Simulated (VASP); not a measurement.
Set up this calculation in VASP 6.6.1, as the native input.

| Item | Value |
| --- | --- |
| Task | single point |
| Functional | PBE |
| Dispersion | D3(BJ) |
| Potentials or basis | VASP PAW PBE potentials, release 64 (Cu) |
| Cutoff | 600 eV |
| k mesh | 20 × 20 × 20 |
| Occupations | gaussian, width 0.1 eV |
| Spin | no spin polarisation |
| Dipole correction | no |
| Further INCAR settings | ALGO = Normal; EDIFF = 1e-06; NBANDS = 12 |

The structure of Cu lies in POSCAR:

```
Cu
1.0
    0.0000000000      1.7812108063      1.7812108063
    1.7812108063      0.0000000000      1.7812108063
    1.7812108063      1.7812108063      0.0000000000
Cu
1
Direct
    0.0000000000      0.0000000000      0.0000000000
```

The input as run:

INCAR

```
SYSTEM = Cu
PREC = Accurate
ENCUT = 600
EDIFF = 1E-6
ISMEAR = 0
SIGMA = 0.1
LREAL = .False.
LASPH = .True.
NELM = 120
ALGO = Normal
ISIF = 2
LWAVE = .False.
LCHARG = .False.
GGA = PE
IVDW = 12
NBANDS = 12
GGA_COMPAT = .False.
```

KPOINTS

```
Automatic mesh
0
Gamma
  20 20 20
  0 0 0
```

Potentials or basis: VASP PAW PBE potentials, release 64 (Cu).

The run is started by

```console
$ cat potpaw_PBE.64/Cu/POTCAR > POTCAR
$ mpirun -np 1 vasp_std > vasp.out
```

Results of the run:

```json
{
  "Pressure": "0.7 GPa",
  "Band gap on the k mesh": "zero (an odd number of electrons rules out a gap without spin polarisation)",
  "Dispersion energy per atom": "-0.610 eV"
}
```

It took 23 s on 1 thread of Intel Xeon 8481C, with other jobs on the host, peak memory 0.16 GiB.
